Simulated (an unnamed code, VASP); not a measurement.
**BAs in VASP and in the unnamed code**

```
B As
1.0
    -3.07337    3.07337    2.92878
     3.07337   -3.07337    2.92878
     3.07337    3.07337   -2.92878
B As
4 4
Direct
  0.75000 0.25000 0.50000
  0.25000 0.75000 0.50000
  0.25000 0.25000 0.00000
  0.75000 0.75000 0.00000
  0.67335 0.17335 0.84670
  0.17335 0.32665 0.50000
  0.32665 0.82665 0.15330
  0.82665 0.67335 0.50000
```

Alike in both runs: functional PBE; k mesh 10 × 10 × 10; occupations gaussian, width 0.1 eV; no spin polarisation.

The unnamed code relaxed the structure, and its values are those at the end. VASP's run is a single point on that final structure, the one shown.

|  | VASP | unnamed code |
| --- | --- | --- |
| version | VASP 6.6.1 | unnamed code |
| potentials or method | VASP PAW PBE potentials, release 64 (B, As) | scalar-relativistic, plane waves, PAW |
| plane-wave cutoff (eV) | 520 | 420 |
| valence electrons in the cell | 32 | 72 |

The unnamed code gave:

- gap on the k mesh at the Fermi level (eV): none
- pressure (GPa): 0.0
- rms of the force components (eV/Å): 0.002

Estimate VASP's values.

gap on the k mesh at the Fermi level (eV): none; pressure (GPa): 0.3; rms of the force components (eV/Å): 0.017.

A gap of «none» marks a metal or a gap that the smearing closes. With one functional, cell and mesh, what is left measures potentials, basis and numerics. VASP's potentials hold 32 valence electrons a cell and the unnamed code's 72, so a difference there can come from the potentials and not from the codes.

Time and hardware:

- unnamed code: 289 s of wall time on 1 thread of an Arm Neoverse V2, started by `dft run input.yaml --threads 1 --pin off --max-ram 2560MiB --backend cpu --events-out ev --progress --plain --runs-dir out`.

Each run was timed once on a host shared with other jobs, which can slow it. The unnamed code's time covers its whole relaxation, of 8 steps. The unnamed code was a development build. These times show the scale of the cost.
